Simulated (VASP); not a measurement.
A run of VASP 6.6.1 is set up as follows.

File INCAR:

```
SYSTEM = Mg
PREC     = Accurate       ! precision mode
ENCUT    = 520            ! plane-wave cutoff, eV
EDIFF    = 1E-7           ! SCF threshold, eV
ISMEAR   = 0              ! smearing method
SIGMA    = 0.1            ! smearing width, eV
LREAL    = Auto         
LASPH    = .TRUE.         ! aspherical terms in the spheres
NELM     = 100            ! most SCF steps
ALGO     = Normal         ! electronic algorithm
ISIF     = 2              ! what is computed and relaxed
LWAVE    = .FALSE.        ! write WAVECAR
LCHARG   = .TRUE.         ! write CHGCAR
LDIPOL   = .TRUE.       
IDIPOL   = 3            
DIPOL    = 0.5 0.5 0.355
GGA      = PE             ! functional
LELF     = .TRUE.         ! ELF
LVHAR    = .TRUE.       
LVACPOTAV= .TRUE.       
NBANDS   = 31             ! bands
```

KPOINTS

```
regular mesh
0
G
  6 6 1
  0 0 0
```

POSCAR

```
Mg
1.0
    6.4201385733      0.0000000000      0.0000000000
   -3.2100692866      5.5600031003      0.0000000000
    0.0000000000      0.0000000000     23.2147784448
Mg
17
Direct
    0.3333333333      0.1666666667      0.1723040351
    0.3333333333      0.6666666667      0.1723040351
    0.8333333333      0.1666666667      0.1723040351
    0.8333333333      0.6666666667      0.1723040351
    0.1666666667      0.3333333333      0.2829644269
    0.1666666667      0.8333333333      0.2829644269
    0.6666666667      0.3333333333      0.2829644269
    0.6666666667      0.8333333333      0.2829644269
    0.3333333333      0.1666666667      0.3920793236
    0.3333333333      0.6666666667      0.3920793236
    0.8333333333      0.1666666667      0.3920793236
    0.8333333333      0.6666666667      0.3920793236
    0.1666666667      0.3333333333      0.5046258991
    0.1666666667      0.8333333333      0.5046258991
    0.6666666667      0.3333333333      0.5046258991
    0.6666666667      0.8333333333      0.5046258991
    0.1666666667      0.4166666667      0.6293375330
```

Potentials or basis: VASP PAW PBE potentials, release 64 (Mg).

Launch:

```console
$ cat potpaw_PBE.64/Mg/POTCAR > POTCAR
$ mpirun -np 1 vasp_std > vasp.out
```

Question: What does it give for the band gap on the k mesh?

Answer: Zero (bands 17 and 18 overlap by 0.86 eV).

Question: Predict the largest force.

Answer: 0.243 eV/Å.

Forces in eV/Å, atoms in the order of the input:
```
Mg  -0.012  0.010 -0.082
Mg  -0.004 -0.022 -0.079
Mg   0.013  0.016 -0.082
Mg   0.004 -0.005 -0.072
Mg   0.000  0.001  0.004
Mg  -0.005 -0.003 -0.020
Mg   0.000  0.008 -0.022
Mg   0.004 -0.003 -0.029
Mg   0.016 -0.009  0.073
Mg   0.000  0.016  0.104
Mg  -0.014 -0.008  0.090
Mg  -0.001  0.003  0.066
Mg   0.039 -0.068 -0.230
Mg   0.007  0.001  0.098
Mg   0.002 -0.004  0.097
Mg  -0.009  0.002  0.095
Mg  -0.038  0.063 -0.012
```

Cost: the PBE single point behind this (17 atoms in its input) took 11 min (wall time) on one MPI rank of Intel Xeon 6975P-C (Granite Rapids). The host was shared with other jobs, which can slow a run.
